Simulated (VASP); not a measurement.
# Zr2B (P4/nmm) in VASP: a series of runs

The runs below take Zr2B through single point, relaxation of cell and atoms, with PBE.

Program: VASP 6.6.1. These are calculated values, not measurements. Logs are shortened: lines on timing, memory, paths and dates and some standing lists are left out, and cuts for length are marked.

### 1 The cell of the first run

The structure is tetragonal, space group P4/nmm (No. 129). The conventional cell has a = 3.238 Å, b = 3.238 Å, c = 6.618 Å, α = 90.00°, β = 90.00°, γ = 90.00°. Within 3.1 Å of Zr (site symmetry 4mm) lie 5 B at 2.37 to 2.38 Å and 8 Zr at 2.87 to 2.93 Å. Zr (site symmetry -4m2) has 8 Zr at 2.29 to 2.93 Å and 4 B at 2.43 Å within 3.0 Å. B (site symmetry 4mm) has 9 Zr at 2.37 to 2.43 Å within 3.1 Å.

The cell was generated, and may not be a known phase.

### 2 Single point, PBE

INCAR

```
ALGO = Normal
EDIFF = 1E-7
ENCUT = 520
GGA = PE
ISIF = 2
ISMEAR = 0
LASPH = T
LCHARG = T
LELF = T
LREAL = F
LVHAR = T
LWAVE = F
NBANDS = 36
NELM = 60
PREC = Accurate
SIGMA = 0.1
```

KPOINTS

```
k-points
0
Gamma
  6 6 4
```

POSCAR

```
Zr2B
1.0
    3.2384395800      0.0000000000      0.0000000000
    0.0000000000      3.2384395800      0.0000000000
    0.0000000000      0.0000000000      6.6180819400
Zr B
4 2
Direct
    0.5000000000      0.0000000000      0.3692381400
    0.0000000000      0.5000000000      0.6307618600
    0.5000000000      0.5000000000      0.0000000000
    0.0000000000      0.0000000000      0.0000000000
    0.0000000000      0.5000000000      0.2731478500
    0.5000000000      0.0000000000      0.7268521500
```

Potentials or basis: VASP PAW PBE potentials, release 64 (Zr_sv, B).

Command:

```
cat potpaw_PBE.64/Zr_sv/POTCAR potpaw_PBE.64/B/POTCAR > POTCAR
mpirun -np 1 vasp_std > vasp.out
```

OUTCAR:

```text
EDIFF = 1E-7
   ENCUT = 520
   GGA = PE
   ISIF = 2
   ISMEAR = 0
   LASPH = T
   LREAL = F
   NELM = 60
   PREC = Accurate

 ion  position               nearest neighbor table
   1  0.500  0.000  0.369-   6 2.37   5 2.38   5 2.38   5 2.38   5 2.38   2 2.87   2 2.87   2 2.87
                             2 2.87   4 2.93   3 2.93   4 2.93   3 2.93
   2  0.000  0.500  0.631-   5 2.37   6 2.38   6 2.38   6 2.38   6 2.38   1 2.87   1 2.87   1 2.87
                             1 2.87   3 2.93   4 2.93   4 2.93   3 2.93
   3  0.500  0.500  0.000-   4 2.29   4 2.29   4 2.29   4 2.29   6 2.43   6 2.43   5 2.43   5 2.43
                             2 2.93   1 2.93   2 2.93   1 2.93
   4  0.000  0.000  0.000-   3 2.29   3 2.29   3 2.29   3 2.29   5 2.43   6 2.43   6 2.43   5 2.43
                             1 2.93   2 2.93   2 2.93   1 2.93
   5  0.000  0.500  0.273-   2 2.37   1 2.38   1 2.38   1 2.38   1 2.38   4 2.43   4 2.43   3 2.43
                             3 2.43
   6  0.500  0.000  0.727-   1 2.37   2 2.38   2 2.38   2 2.38   2 2.38   3 2.43   4 2.43   4 2.43
                             3 2.43

  LATTYP: Found a simple tetragonal cell.
 ALAT       =     3.2384395800
 C/A-ratio  =     2.0436021042

  Lattice vectors:

 A1 = (   3.2384395800,   0.0000000000,   0.0000000000)
 A2 = (   0.0000000000,   3.2384395800,   0.0000000000)
 A3 = (   0.0000000000,   0.0000000000,   6.6180819400)

Analysis of symmetry for initial positions (statically):
=====================================================================
 Subroutine PRICEL returns:
 Original cell was already a primitive cell.

 Routine SETGRP: Setting up the symmetry group for a
 simple tetragonal supercell.

 Subroutine GETGRP returns: Found 16 space group operations
 (whereof  8 operations were pure point group operations)
 out of a pool of 16 trial point group operations.

The static configuration has the point symmetry D_2d.
 The point group associated with its full space group is D_4h.

Analysis of symmetry for dynamics (positions and initial velocities):
=====================================================================
 Subroutine PRICEL returns:
 Original cell was already a primitive cell.

 Routine SETGRP: Setting up the symmetry group for a
 simple tetragonal supercell.

 Subroutine GETGRP returns: Found 16 space group operations
 (whereof  8 operations were pure point group operations)
 out of a pool of 16 trial point group operations.

The dynamic configuration has the point symmetry D_2d.
 The point group associated with its full space group is D_4h.

 Subroutine INISYM returns: Found 16 space group operations
 (whereof  8 operations are pure point group operations),
 and found     1 'primitive' translations

----------------------------------------------------------------------------------------

                                     Primitive cell

  volume of cell :      69.4071

  direct lattice vectors                    reciprocal lattice vectors
     3.238439580  0.000000000  0.000000000     0.308790692  0.000000000  0.000000000
     0.000000000  3.238439580  0.000000000     0.000000000  0.308790692  0.000000000
     0.000000000  0.000000000  6.618081940     0.000000000  0.000000000  0.151101181

  length of vectors
     3.238439580  3.238439580  6.618081940     0.308790692  0.308790692  0.151101181

  position of ions in fractional coordinates (direct lattice)
     0.500000000  0.000000000  0.369238140
     0.000000000  0.500000000  0.630761860
     0.500000000  0.500000000  0.000000000
     0.000000000  0.000000000  0.000000000
     0.000000000  0.500000000  0.273147850
     0.500000000  0.000000000  0.726852150

  ion indices of the primitive-cell ions
   primitive index   ion index
                 1           1
                 2           2
                 3           3
                 4           4
                 5           5
                 6           6

----------------------------------------------------------------------------------------

 KPOINTS: k-points

Automatic generation of k-mesh.
 Grid dimensions read from file:
 generate k-points for:    6    6    4

 Generating k-lattice:

  Cartesian coordinates                     Fractional coordinates (reciprocal lattice)
     0.051465115  0.000000000  0.000000000     0.166666667  0.000000000  0.000000000
     0.000000000  0.051465115  0.000000000     0.000000000  0.166666667  0.000000000
     0.000000000  0.000000000  0.037775295     0.000000000  0.000000000  0.250000000

  Length of vectors
     0.051465115  0.051465115  0.037775295

  Shift w.r.t. Gamma in fractional coordinates (k-lattice)
     0.000000000  0.000000000  0.000000000

 Subroutine IBZKPT returns following result:
 ===========================================

 Found     30 irreducible k-points:

 Following reciprocal coordinates:
            Coordinates               Weight
  0.000000  0.000000  0.000000      1.000000
  0.166667  0.000000  0.000000      4.000000
  0.333333  0.000000  0.000000      4.000000
  0.500000  0.000000  0.000000      2.000000
  0.166667  0.166667  0.000000      4.000000
  0.333333  0.166667  0.000000      8.000000
[... 16 lines left out ...]
  0.333333  0.000000  0.500000      4.000000
  0.500000  0.000000  0.500000      2.000000
 [... further k-points ...]
   k-points           NKPTS =     30   k-points in BZ     NKDIM =     30   number of bands    NBANDS=     36
   number of dos      NEDOS =    301   number of ions     NIONS =      6
   total plane-waves  NPLWV =  28800
   dimension x,y,z NGX =    24 NGY =   24 NGZ =   50
   dimension x,y,z NGXF=    48 NGYF=   48 NGZF=  100
   ions per type =               4   2
   NGX,Y,Z   is equivalent  to a cutoff of  12.32, 12.32, 12.56 a.u.
   NGXF,Y,Z  is equivalent  to a cutoff of  24.64, 24.64, 25.12 a.u.
 SYSTEM =  unknown system
   PREC   = accura    normal or accurate (medium, high low for compatibility)
   ISTART =      0    job   : 0-new  1-cont  2-samecut
   ICHARG =      2    charge: 1-file 2-atom 10-const
   ISPIN  =      1    spin polarized calculation?
   LNONCOLLINEAR =      F non collinear calculations
   LSORBIT =      F    spin-orbit coupling
   LASPH  =      T    aspherical Exc in radial PAW
   ENCUT  =  520.0 eV  38.22 Ry    6.18 a.u.   6.02  6.02 12.31*2*pi/ulx,y,z
   NELM   =     60;   NELMIN=  2; NELMDL= -5     # of ELM steps
   EDIFF  = 0.1E-06   stopping-criterion for ELM
   LREAL  =      F    real-space projection
   EDIFFG = 0.1E-05   stopping-criterion for IOM
   NSW    =      0    number of steps for IOM
   IBRION =     -1    ionic relax: 0-MD 1-quasi-New 2-CG
   NFREE  =      0    steps in history (QN), initial steepest desc. (CG)
   ISIF   =      2    stress and relaxation
   ISYM   =      2    0-nonsym 1-usesym 2-fastsym
   POTIM  = 0.5000    time-step for ionic-motion
   TEBEG  =    0.0;   TEEND  =   0.0 temperature during run
   PSTRESS=    0.0 pullay stress
   NELECT =      54.0000    total number of electrons
   NUPDOWN=      -1.0000    fix difference up-down
   EMIN   =  10.00;   EMAX   =-10.00  energy-range for DOS
   EFERMI =   0.00;   METHOD = LEGACY
   ISMEAR =     0;   SIGMA  =   0.10  broadening in eV -4-tet -1-fermi 0-gaus
   EFERMI_NEDOS =   21; number of points for ismear=-14 and -15
   IALGO  =     38    algorithm
   IMIX   =      4    mixing-type and parameters
     AMIX     =   0.40;   BMIX     =  1.00
     AMIX_MAG =   1.60;   BMIX_MAG =  1.00
  volume/ion in A,a.u.               =      11.57        78.06
  Fermi-wavevector in a.u.,A,eV,Ry     =   1.505699  2.845359 30.846171  2.267130
  Thomas-Fermi vector in A             =   2.616514
   LORBIT       =      0    0 simple, 1 ext, 2 COOP (PROOUT), +10 PAW based schemes
   GGA     = PE    functional components
   LHFCALC =     F    Hartree Fock is set to
   AEXX    =    0.0000 exact exchange contribution
   IVDW    =     0    specifies the selected vdW correction
   LEPSILON=     F    determine dielectric tensor
   LRPA    =     F    only Hartree local field effects (RPA)
 non-spin polarized calculation
 Gauss-broadening in eV      SIGMA  =   0.10
  energy-cutoff  :      520.00
  volume of cell :       69.41
 maximum number of plane-waves:      1896
   NGX = 13   NGY = 13   NGZ = 25

 number of electron      54.0000000 magnetization

 Free energy of the ion-electron system (eV)
  ---------------------------------------------------
  ext. energy  EPLUGINS =         0.00000000
  ---------------------------------------------------
  free energy    TOTEN  =       -40.67906079 eV

  energy without entropy =      -40.64692571  energy(sigma->0) =      -40.66299325

 E-fermi :  13.4298     XC(G=0): -13.3644

 val. band max:       13.4073446193   @ k =   0.5000   0.1667   0.2500
 cond. band min:      13.4335336651   @ k =   0.3333   0.1667   0.2500
 fundamental gap:      0.0261890457
 Fermi energy:        13.4297514232

 k-point     1 :       0.0000    0.0000    0.0000
  band No.  band energies     occupation
      1     -35.5835      2.00000
      2     -33.8210      2.00000
      3     -33.4854      2.00000
      4     -32.7575      2.00000
      5     -15.1977      2.00000
      6     -15.1977      2.00000
[... 28 lines left out ...]
     35      17.8547      0.00000
     36      18.9035      0.00000

 k-point     2 :       0.1667    0.0000    0.0000
  band No.  band energies     occupation
      1     -35.4177      2.00000
      2     -33.7864      2.00000
      3     -33.4964      2.00000
      4     -32.9736      2.00000
      5     -14.9476      2.00000
      6     -14.9316      2.00000
[... 28 lines left out ...]
     35      19.5139      0.00000
     36      19.8115      0.00000
[... 817 lines left out ...]
     35      18.3094      0.00000
     36      19.1035      0.00000

 k-point    24 :       0.5000    0.0000    0.5000
  band No.  band energies     occupation
      1     -34.2746      2.00000
      2     -34.2746      2.00000
      3     -33.6012      2.00000
      4     -33.6012      2.00000
      5     -13.1399      2.00000
      6     -13.1399      2.00000
[... 28 lines left out ...]
     35      19.0643      0.00000
     36      19.0643      0.00000

 [... further k-points ...]

------------------------ aborting loop because EDIFF is reached ----------------------------------------

  FORCE on cell =-STRESS in cart. coord.  units (eV):
  Direction    XX          YY          ZZ          XY          YZ          ZX
  --------------------------------------------------------------------------------------
  -------------------------------------------------------------------------------------
  Total       48.3120382     48.3120382     32.4483582      0.0000000      0.0000000      0.0000000
  in kB     1115.2242509   1115.2242509    749.0306222      0.0000000      0.0000000      0.0000000
  external PRESSURE =     993.1597080 kB  Pullay stress =       0.0000000 kB

 VOLUME and BASIS-vectors are now :
 -----------------------------------------------------------------------------
  energy-cutoff  :      520.00
  volume of cell :       69.41
      direct lattice vectors                 reciprocal lattice vectors
     3.238439580  0.000000000  0.000000000     0.308790692  0.000000000  0.000000000
     0.000000000  3.238439580  0.000000000     0.000000000  0.308790692  0.000000000
     0.000000000  0.000000000  6.618081940     0.000000000  0.000000000  0.151101181

 POSITION                                       TOTAL-FORCE (eV/Angst)
 -----------------------------------------------------------------------------------
      1.61922      0.00000      2.44365         0.000000      0.000000      0.855837
      0.00000      1.61922      4.17443         0.000000      0.000000     -0.855837
      1.61922      1.61922      0.00000         0.000000      0.000000      0.000000
      0.00000      0.00000      0.00000         0.000000     -0.000000      0.000000
      0.00000      1.61922      1.80771        -0.000000      0.000000     -0.073409
      1.61922      0.00000      4.81037        -0.000000      0.000000      0.073409
 -----------------------------------------------------------------------------------
    total drift:                                0.000000     -0.000000     -0.000000

  FREE ENERGIE OF THE ION-ELECTRON SYSTEM (eV)
  ---------------------------------------------------
  free  energy   TOTEN  =       -40.6790607893 eV

  energy  without entropy=      -40.6469257090  energy(sigma->0) =      -40.66299325
```

It took 87 s on 1 thread of Intel Xeon Platinum 8259CL at 2.50GHz (Skylake/Cascade Lake), shared host; peak memory 0.2 GiB.

Results:

* Free energy: -40.6791 eV
* Pressure: 99.3 GPa
* Largest force: 0.856 eV/Å
* Band gap on the k mesh: zero (bands 27 and 28 overlap by 1.40 eV)

Forces in eV/Å, atoms in the order of the input:
```
Zr   0.000  0.000  0.856
Zr   0.000  0.000 -0.856
Zr   0.000  0.000  0.000
Zr   0.000  0.000  0.000
B    0.000  0.000 -0.073
B    0.000  0.000  0.073
```

Caveat: the stress differs along the axes, from 75 to 112 GPa.

### 3 Single point, PBE

This run uses another cell than the first one, of 16.72 Å³/atom.

INCAR

```
SYSTEM = Zr2B
  ALGO = Fast
  EDIFF = 1E-7
  ENCUT = 520
  GGA = PE
  ISIF = 2
  ISMEAR = 0
  LASPH = .True.
  LCHARG = .False.
  LREAL = .False.
  LWAVE = .False.
  NBANDS = 36
  NELM = 80
  PREC = Accurate
  SIGMA = 0.1
```

KPOINTS

```
k-points
0
Gamma
  6 6 4
  0 0 0
```

POSCAR

```
Zr2B
1.0
    3.7825105921      0.0000000000      0.0000000000
    0.0000000000      3.7825105921      0.0000000000
    0.0000000000      0.0000000000      7.0117331190
Zr B
4 2
Direct
    0.5000000000      0.0000000000      0.3694067127
    0.0000000000      0.5000000000      0.6305932873
    0.5000000000      0.5000000000      0.0000000000
    0.0000000000      0.0000000000      0.0000000000
    0.0000000000      0.5000000000      0.2716781536
    0.5000000000      0.0000000000      0.7283218464
```

Potentials or basis: VASP PAW PBE potentials, release 64 (Zr_sv, B).

Command:

```
cat potpaw_PBE.64/Zr_sv/POTCAR potpaw_PBE.64/B/POTCAR > POTCAR
mpirun -np 1 vasp_std > vasp.out
```

It took 4.4 min on 1 thread of Intel Xeon Platinum 8259CL at 2.50GHz (Skylake/Cascade Lake), shared host; peak memory 0.24 GiB.

It converged, with:

| Property | Result |
| --- | --- |
| Free energy | -48.2177 eV |
| Pressure | 0.1 GPa |
| Band gap on the k mesh | zero (bands 27 and 28 overlap by 1.36 eV) |

Forces on the atoms (eV/Å):
```
Zr   0.000  0.000  0.002
Zr   0.000  0.000 -0.002
Zr   0.000  0.000  0.000
Zr   0.000  0.000  0.000
B    0.000  0.000  0.001
B    0.000  0.000 -0.001
```

Stress tensor (GPa, compression positive):
```
0.18 0.00 0.00
0.00 0.18 0.00
0.00 0.00 0.03
```

Levels at points of the mesh, in eV from the Fermi level:
| k point | band 25 | band 26 | band 27 | band 28 | band 29 | band 30 |
| --- | --- | --- | --- | --- | --- | --- |
| (0.00, 0.00, 0.00) | -1.08 | -0.16 | 1.02 | 1.02 | 1.16 | 1.16 |
| (0.50, 0.00, 0.00) | -0.88 | -0.88 | 0.33 | 0.33 | 1.34 | 1.34 |
| (0.50, 0.50, 0.00) | -0.61 | -0.61 | -0.15 | -0.15 | 0.98 | 0.98 |
| (0.00, 0.00, 0.50) | -0.30 | -0.09 | 0.19 | 0.19 | 0.41 | 1.36 |
| (0.50, 0.00, 0.50) | -0.48 | -0.48 | 0.67 | 0.67 | 1.39 | 1.39 |
| (0.50, 0.50, 0.50) | -0.41 | -0.41 | -0.34 | -0.34 | -0.25 | -0.25 |

### 4 Single point, PBE

This run uses another cell than the first one, of 16.73 Å³/atom.

INCAR

```
ALGO     = Fast           # electronic algorithm
EDIFF    = 1E-6           # SCF threshold, eV
ENCUT    = 520            # plane-wave cutoff, eV
GGA      = PE             # functional
ISIF     = 2              # what is computed and relaxed
ISMEAR   = 0              # smearing method
LASPH    = T              # aspherical terms in the spheres
LCHARG   = T              # write CHGCAR
LELF     = T              # ELF
LREAL    = F              # projectors in reciprocal space
LVHAR    = T            
LWAVE    = F              # write WAVECAR
NBANDS   = 36             # bands
NELM     = 100            # most SCF steps
PREC     = Accurate       # precision mode
SIGMA    = 0.1            # smearing width, eV
```

KPOINTS

```
k-points
0
Gamma
  10 10 6
```

POSCAR

```
Zr2B
1.0
    3.7707469491      0.0000000000      0.0000000000
    0.0000000000      3.7707469491      0.0000000000
    0.0000000000      0.0000000000      7.0591182684
Zr B
4 2
Direct
    0.5000000000      0.0000000000      0.3686680315
    0.0000000000      0.5000000000      0.6313319685
    0.5000000000      0.5000000000      0.0000000000
    0.0000000000      0.0000000000      0.0000000000
    0.0000000000      0.5000000000      0.2734584972
    0.5000000000      0.0000000000      0.7265415028
```

Command:

```
cat potpaw_PBE.64/Zr_sv/POTCAR potpaw_PBE.64/B/POTCAR > POTCAR
mpirun -np 1 vasp_std > vasp.out
```

Run time: 9.4 min. Hardware: 1 thread of Intel Xeon Platinum 8259CL at 2.50GHz (Skylake/Cascade Lake), shared host; peak memory 0.36 GiB.

Results (log left out):

* Free energy: -48.2556 eV
* Pressure: 0.1 GPa
* Largest force: 0.003 eV/Å
* Band gap on the k mesh: zero (bands 27 and 28 overlap by 1.38 eV)

Forces in eV/Å, atoms in the order of the input:
```
Zr   0.000  0.000 -0.003
Zr   0.000  0.000  0.003
Zr   0.000  0.000  0.000
Zr   0.000  0.000  0.000
B    0.000  0.000 -0.003
B    0.000  0.000  0.003
```

Levels at points of the mesh, in eV from the Fermi level:
```csv
k point,band 25,band 26,band 27,band 28,band 29,band 30
"(0.00, 0.00, 0.00)",-1.12,-0.25,1.05,1.05,1.21,1.21
"(0.50, 0.00, 0.00)",-0.88,-0.88,0.33,0.33,1.36,1.36
"(0.50, 0.50, 0.00)",-0.61,-0.61,-0.18,-0.18,1.00,1.00
"(0.00, 0.00, 0.50)",-0.38,-0.15,0.24,0.24,0.41,1.39
"(0.50, 0.00, 0.50)",-0.51,-0.51,0.70,0.70,1.35,1.35
"(0.50, 0.50, 0.50)",-0.43,-0.43,-0.33,-0.33,-0.27,-0.27
```

(Continued in part 2 of 2.)

The gap in the log of VASP goes by the Fermi energy; the results here count the filled bands.